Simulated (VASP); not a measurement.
Set up this calculation in VASP 6.6.1, as the native input.

```yaml
Task: single point
Functional: LDA
Potentials_or_basis: VASP PAW LDA potentials, release 64 (Cu)
Cutoff: 600 eV
k_mesh: 8 × 7 × 5
Occupations: fermi-dirac, width 0.15 eV
Spin: no spin polarisation
Dipole_correction: no
Further_INCAR_settings: ALGO = Normal; EDIFF = 1e-06; NBANDS = 12
```

The structure of Cu lies in POSCAR:

```
Cu
1.0
    2.8164430000      0.0000000000      0.0000000000
    0.0000000000      3.3538930000      0.0000000000
    0.0000000000      0.0000000000      5.4041770000
Cu
1
Direct
    0.5000000000      0.5000000000      0.5000000000
```

These files were run (other wordings do the same):

INCAR

```
PREC = Accurate ; ENCUT = 600
EDIFF = 1E-6 ; ISMEAR = -1
SIGMA = 0.15 ; LREAL = F
LASPH = T ; NELM = 120
ALGO = Normal ; ISIF = 2
LWAVE = F ; LCHARG = F
NBANDS = 12 ; GGA_COMPAT = F
```

KPOINTS

```
regular mesh
0
Gamma
  8 7 5
```

Potentials or basis: VASP PAW LDA potentials, release 64 (Cu).

Run with:

```sh
$ cat potpaw_LDA.64/Cu/POTCAR > POTCAR
$ mpirun -np 1 vasp_std > vasp.out
```

It gave:

```json
{
  "Pressure": "-5.8 GPa",
  "Band gap on the k mesh": "zero (an odd number of electrons rules out a gap without spin polarisation)"
}
```

Caveat: the stress differs along the axes, from -10 to -0 GPa.

It took 23 s on 1 thread of Intel Xeon 8481C, with other jobs on the host, peak memory 0.17 GiB.
